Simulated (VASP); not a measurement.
# CeO (Pm-3m) in VASP: single point with PBE+U

Aim: the single point of CeO with PBE+U.

All numbers are computed with VASP 6.6.1; they aren't measurements. Logs are shortened: lines on timing, memory, paths and dates and some standing lists are left out, and cuts for length are marked.

## Step 1: The cell of the first run

Symmetry: Pm-3m, No. 221, cubic system. The conventional cell has a = 2.990 Å, b = 2.990 Å, c = 2.990 Å, α = 90.00°, β = 90.00°, γ = 90.00°. Ce (site symmetry m-3m) has 8 O at 2.59 Å and 6 Ce at 2.99 Å within 3.4 Å. O (site symmetry m-3m) has 8 Ce at 2.59 Å and 6 O at 2.99 Å within 3.4 Å.

## Step 2: Single point, PBE+U

INCAR reads:

```
  ALGO = Normal
  EDIFF = 1E-6
  ENCUT = 600
  GGA = PE
  GGA_COMPAT = False
  ISIF = 2
  ISMEAR = -1
  LASPH = True
  LCHARG = False
  LDAU = True
  LDAUJ = 0 0
  LDAUL = 3 -1
  LDAUPRINT = 1
  LDAUTYPE = 2
  LDAUU = 6 0
  LMAXMIX = 6
  LREAL = False
  LWAVE = False
  NBANDS = 16
  NELM = 200
  PREC = Accurate
  SIGMA = 0.05
```

KPOINTS reads:

```
k-points
0
Gamma
  4 4 4
```

POSCAR reads:

```
CeO
1.0
    2.9900000000      0.0000000000      0.0000000000
    0.0000000000      2.9900000000      0.0000000000
    0.0000000000      0.0000000000      2.9900000000
Ce O
1 1
Direct
    0.0000000000      0.0000000000      0.0000000000
    0.5000000000      0.5000000000      0.5000000000
```

Potentials or basis: VASP PAW PBE potentials, release 64 (Ce, O).

The run is started by

```sh
> cat potpaw_PBE.64/Ce/POTCAR potpaw_PBE.64/O/POTCAR > POTCAR
> mpirun -np 1 vasp_std > vasp.out
```

OUTCAR:

```text
EDIFF = 1E-6
   ENCUT = 600
   GGA = PE
   ISIF = 2
   ISMEAR = -1
   LASPH = True
   LREAL = False
   NELM = 200
   PREC = Accurate

 ion  position               nearest neighbor table
   1  0.000  0.000  0.000-
   2  0.500  0.500  0.500-

  LATTYP: Found a simple cubic cell.
 ALAT       =     2.9900000000

  Lattice vectors:

 A1 = (   2.9900000000,   0.0000000000,   0.0000000000)
 A2 = (   0.0000000000,   2.9900000000,   0.0000000000)
 A3 = (   0.0000000000,   0.0000000000,   2.9900000000)

Analysis of symmetry for initial positions (statically):
=====================================================================
 Subroutine PRICEL returns:
 Original cell was already a primitive cell.

 Routine SETGRP: Setting up the symmetry group for a
 simple cubic supercell.

 Subroutine GETGRP returns: Found 48 space group operations
 (whereof 48 operations were pure point group operations)
 out of a pool of 48 trial point group operations.

The static configuration has the point symmetry O_h .

Analysis of symmetry for dynamics (positions and initial velocities):
=====================================================================
 Subroutine PRICEL returns:
 Original cell was already a primitive cell.

 Routine SETGRP: Setting up the symmetry group for a
 simple cubic supercell.

 Subroutine GETGRP returns: Found 48 space group operations
 (whereof 48 operations were pure point group operations)
 out of a pool of 48 trial point group operations.

The dynamic configuration has the point symmetry O_h .

 Subroutine INISYM returns: Found 48 space group operations
 (whereof 48 operations are pure point group operations),
 and found     1 'primitive' translations

----------------------------------------------------------------------------------------

                                     Primitive cell

  volume of cell :      26.7309

  direct lattice vectors                    reciprocal lattice vectors
     2.990000000  0.000000000  0.000000000     0.334448161  0.000000000  0.000000000
     0.000000000  2.990000000  0.000000000     0.000000000  0.334448161  0.000000000
     0.000000000  0.000000000  2.990000000     0.000000000  0.000000000  0.334448161

  length of vectors
     2.990000000  2.990000000  2.990000000     0.334448161  0.334448161  0.334448161

  position of ions in fractional coordinates (direct lattice)
     0.000000000  0.000000000  0.000000000
     0.500000000  0.500000000  0.500000000

  ion indices of the primitive-cell ions
   primitive index   ion index
                 1           1
                 2           2

----------------------------------------------------------------------------------------

 KPOINTS: k-points

Automatic generation of k-mesh.
 Grid dimensions read from file:
 generate k-points for:    4    4    4

 Generating k-lattice:

[... 62 lines left out ...]
   EFERMI_NEDOS =   21; number of points for ismear=-14 and -15
   IALGO  =     38    algorithm
   IMIX   =      4    mixing-type and parameters
     AMIX     =   0.40;   BMIX     =  1.00
     AMIX_MAG =   1.60;   BMIX_MAG =  1.00
  volume/ion in A,a.u.               =      13.37        90.19
  Fermi-wavevector in a.u.,A,eV,Ry     =   1.434920  2.711606 28.014349  2.058997
  Thomas-Fermi vector in A             =   2.554276
   LORBIT       =      0    0 simple, 1 ext, 2 COOP (PROOUT), +10 PAW based schemes
 LDA+U is selected, type is set to LDAUTYPE =  2
   angular momentum for each species LDAUL =     3   -1
   U (eV)           for each species LDAUU =   6.0  0.0
   J (eV)           for each species LDAUJ =   0.0  0.0
   GGA     = PE    functional components
   LHFCALC =     F    Hartree Fock is set to
   AEXX    =    0.0000 exact exchange contribution
   IVDW    =     0    specifies the selected vdW correction
   LEPSILON=     F    determine dielectric tensor
   LRPA    =     F    only Hartree local field effects (RPA)
 non-spin polarized calculation
  energy-cutoff  :      600.00
  volume of cell :       26.73
 maximum number of plane-waves:       912
 NGX is ok and might be reduce to    24
   NGX = 11   NGY = 11   NGZ = 11

atom =   1  type =  1  l = 3

 onsite density matrix

spin component  1

  0.0731  0.0000  0.0498 -0.0000  0.0000  0.0000 -0.0000
  0.0000  0.0278  0.0000  0.0000 -0.0000  0.0000 -0.0000
  0.0498  0.0000  0.0474 -0.0000 -0.0000 -0.0000 -0.0000
 -0.0000  0.0000 -0.0000  0.1117  0.0000 -0.0000  0.0000
  0.0000 -0.0000 -0.0000  0.0000  0.0474  0.0000 -0.0498
  0.0000  0.0000 -0.0000 -0.0000  0.0000  0.0089 -0.0000
 -0.0000 -0.0000 -0.0000  0.0000 -0.0498 -0.0000  0.0731

spin component  2

  0.0731  0.0000  0.0498 -0.0000  0.0000  0.0000 -0.0000
  0.0000  0.0278  0.0000  0.0000 -0.0000  0.0000 -0.0000
  0.0498  0.0000  0.0474 -0.0000 -0.0000 -0.0000 -0.0000
 -0.0000  0.0000 -0.0000  0.1117  0.0000 -0.0000  0.0000
  0.0000 -0.0000 -0.0000  0.0000  0.0474  0.0000 -0.0498
  0.0000  0.0000 -0.0000 -0.0000  0.0000  0.0089 -0.0000
 -0.0000 -0.0000 -0.0000  0.0000 -0.0498 -0.0000  0.0731

 occupancies and eigenvectors

  o =  0.0089  v = -0.0351  0.0000  0.0453  0.0000 -0.0077  0.9983 -0.0060  0.0000  0.0000  0.0000  0.0000  0.0000  0.0000  0.0000      0.0000  0.0000  0.0000  0.0000  0.0000  0.0000  0.0000  0.0000  0.0000  0.0000  0.0000  0.0000  0.0000  0.0000
  o =  0.0089  v =  0.0000  0.0000  0.0000  0.0000  0.0000  0.0000  0.0000 -0.0351  0.0000  0.0453  0.0000 -0.0077  0.9983 -0.0060      0.0000  0.0000  0.0000  0.0000  0.0000  0.0000  0.0000  0.0000  0.0000  0.0000  0.0000  0.0000  0.0000  0.0000
  o =  0.0089  v = -0.1315  0.0000  0.1698 -0.0000  0.7721 -0.0028  0.5981  0.0000  0.0000  0.0000  0.0000  0.0000  0.0000  0.0000      0.0000  0.0000  0.0000  0.0000  0.0000  0.0000  0.0000  0.0000  0.0000  0.0000  0.0000  0.0000  0.0000  0.0000
  o =  0.0089  v =  0.0000  0.0000  0.0000  0.0000  0.0000  0.0000  0.0000 -0.1315  0.0000  0.1698 -0.0000  0.7721 -0.0028  0.5981      0.0000  0.0000  0.0000  0.0000  0.0000  0.0000  0.0000  0.0000  0.0000  0.0000  0.0000  0.0000  0.0000  0.0000
  o =  0.0089  v = -0.5970  0.0000  0.7708  0.0000 -0.1697 -0.0581 -0.1314  0.0000  0.0000  0.0000  0.0000  0.0000  0.0000  0.0000      0.0000  0.0000  0.0000  0.0000  0.0000  0.0000  0.0000  0.0000  0.0000  0.0000  0.0000  0.0000  0.0000  0.0000
  o =  0.0089  v =  0.0000  0.0000  0.0000  0.0000  0.0000  0.0000  0.0000 -0.5970  0.0000  0.7708  0.0000 -0.1697 -0.0581 -0.1314      0.0000  0.0000  0.0000  0.0000  0.0000  0.0000  0.0000  0.0000  0.0000  0.0000  0.0000  0.0000  0.0000  0.0000
  o =  0.0278  v =  0.0000  0.0000  0.0000  0.0000  0.0000  0.0000  0.0000  0.0000  1.0000 -0.0000 -0.0000 -0.0000 -0.0000 -0.0000      0.0000  0.0000  0.0000  0.0000  0.0000  0.0000  0.0000  0.0000  0.0000  0.0000  0.0000  0.0000  0.0000  0.0000
  o =  0.0278  v =  0.0000  1.0000 -0.0000 -0.0000 -0.0000 -0.0000 -0.0000  0.0000  0.0000  0.0000  0.0000  0.0000  0.0000  0.0000      0.0000  0.0000  0.0000  0.0000  0.0000  0.0000  0.0000  0.0000  0.0000  0.0000  0.0000  0.0000  0.0000  0.0000
  o =  0.1117  v =  0.0000  0.0000  0.0000  1.0000  0.0017  0.0000 -0.0022  0.0000  0.0000  0.0000  0.0000  0.0000  0.0000  0.0000      0.0000  0.0000  0.0000  0.0000  0.0000  0.0000  0.0000  0.0000  0.0000  0.0000  0.0000  0.0000  0.0000  0.0000
  o =  0.1117  v =  0.0000  0.0000  0.0000  0.0000  0.0000  0.0000  0.0000  0.0000  0.0000  0.0000  1.0000  0.0017  0.0000 -0.0022      0.0000  0.0000  0.0000  0.0000  0.0000  0.0000  0.0000  0.0000  0.0000  0.0000  0.0000  0.0000  0.0000  0.0000
  o =  0.1117  v =  0.0000  0.0000  0.0000  0.0000  0.0000  0.0000  0.0000 -0.0000  0.0000 -0.0000 -0.0028  0.6124  0.0000 -0.7906      0.0000  0.0000  0.0000  0.0000  0.0000  0.0000  0.0000  0.0000  0.0000  0.0000  0.0000  0.0000  0.0000  0.0000
  o =  0.1117  v = -0.0000  0.0000 -0.0000 -0.0028  0.6124  0.0000 -0.7906  0.0000  0.0000  0.0000  0.0000  0.0000  0.0000  0.0000      0.0000  0.0000  0.0000  0.0000  0.0000  0.0000  0.0000  0.0000  0.0000  0.0000  0.0000  0.0000  0.0000  0.0000
  o =  0.1117  v =  0.7906 -0.0000  0.6124 -0.0000 -0.0000 -0.0000 -0.0000  0.0000  0.0000  0.0000  0.0000  0.0000  0.0000  0.0000      0.0000  0.0000  0.0000  0.0000  0.0000  0.0000  0.0000  0.0000  0.0000  0.0000  0.0000  0.0000  0.0000  0.0000
  o =  0.1117  v =  0.0000  0.0000  0.0000  0.0000  0.0000  0.0000  0.0000  0.7906 -0.0000  0.6124 -0.0000 -0.0000 -0.0000 -0.0000      0.0000  0.0000  0.0000  0.0000  0.0000  0.0000  0.0000  0.0000  0.0000  0.0000  0.0000  0.0000  0.0000  0.0000

 number of electron      17.9999997 magnetization

 Free energy of the ion-electron system (eV)
  ---------------------------------------------------
  ext. energy  EPLUGINS =         0.00000000
  ---------------------------------------------------
  free energy    TOTEN  =       -12.48949594 eV

  energy without entropy =      -12.45882917  energy(sigma->0) =      -12.47416255

 E-fermi :  12.4249     XC(G=0): -12.6796

 val. band max:       12.3186974748   @ k =   0.2500   0.2500   0.0000
 cond. band min:      12.4660404637   @ k =   0.2500   0.2500   0.2500
 fundamental gap:      0.1473429889
 Fermi energy:        12.4249437867

 k-point     1 :       0.0000    0.0000    0.0000
  band No.  band energies     occupation
      1     -24.5389      2.00000
      2      -7.6892      2.00000
      3      -5.3247      2.00000
      4      -5.3247      2.00000
      5      -5.3247      2.00000
      6       8.1074      2.00000
[... 167 lines left out ...]
      3      -7.4811      2.00000
      4      -7.4811      2.00000
      5      -7.1438      2.00000
      6       4.0636      2.00000
[... 8 lines left out ...]
     15      13.9093      0.00000
     16      16.7500      0.00000

------------------------ aborting loop because EDIFF is reached ----------------------------------------

  FORCE on cell =-STRESS in cart. coord.  units (eV):
  Direction    XX          YY          ZZ          XY          YZ          ZX
  --------------------------------------------------------------------------------------
  -------------------------------------------------------------------------------------
  Total        3.8623198      3.8623198      3.8623198     -0.0000000     -0.0000000      0.0000000
  in kB      231.4969342    231.4969342    231.4969342     -0.0000000     -0.0000000      0.0000000
  external PRESSURE =     231.4969342 kB  Pullay stress =       0.0000000 kB

 VOLUME and BASIS-vectors are now :
 -----------------------------------------------------------------------------
  energy-cutoff  :      600.00
  volume of cell :       26.73
      direct lattice vectors                 reciprocal lattice vectors
     2.990000000  0.000000000  0.000000000     0.334448161  0.000000000  0.000000000
     0.000000000  2.990000000  0.000000000     0.000000000  0.334448161  0.000000000
     0.000000000  0.000000000  2.990000000     0.000000000  0.000000000  0.334448161

 POSITION                                       TOTAL-FORCE (eV/Angst)
 -----------------------------------------------------------------------------------
      0.00000      0.00000      0.00000         0.000000      0.000000      0.000000
      1.49500      1.49500      1.49500         0.000000      0.000000      0.000000
 -----------------------------------------------------------------------------------
    total drift:                                0.000000      0.000000     -0.000000

  FREE ENERGIE OF THE ION-ELECTRON SYSTEM (eV)
  ---------------------------------------------------
  free  energy   TOTEN  =       -12.4894959380 eV

  energy  without entropy=      -12.4588291692  energy(sigma->0) =      -12.47416255
```

Wall time 19 s (1 thread of Intel Xeon (Emerald Rapids), shared host); peak memory 0.15 GiB.

What came out:

* Free energy: -12.4895 eV
* Pressure: 23.1 GPa
* Band gap on the k mesh: zero (bands 9 and 10 overlap by 3.66 eV)

Levels at points of the mesh, in eV from the Fermi level:
```
           k point  band 5  band 6  band 7  band 8  band 9  band 10  band 11  band 12  band 13  band 14
(0.00, 0.00, 0.00)  -17.75   -4.32   -4.32   -4.32   -3.15    -3.15     0.92     0.92     0.92     1.07
(0.50, 0.00, 0.00)  -17.24   -7.29   -5.49   -5.49   -1.88     0.12     0.25     0.77     0.77     1.04
(0.50, 0.50, 0.00)  -16.88   -5.17   -5.17   -4.72   -0.46    -0.39     0.37     0.37     1.13     1.24
(0.50, 0.50, 0.50)  -19.57   -8.36   -8.36   -8.36    0.51     0.51     0.51     1.03     1.48     1.48
```

Eigenvalues of the final occupation matrices:
```tsv
site	spin	trace	eigenvalues
site 1 f	1	0.39	0.01 0.01 0.01 0.03 0.11 0.11 0.11
site 1 f	2	0.39	0.01 0.01 0.01 0.03 0.11 0.11 0.11
```

Caveat: the k points lie up to 0.53 Å⁻¹ apart, too coarse for converged energies and pressures of a metal; spin-orbit coupling is left out, which moves the levels of the heavy elements; the run has no spin polarisation; U without spin polarisation on a metal has little footing.

The gap in the log of VASP goes by the Fermi energy; the results here count the filled bands.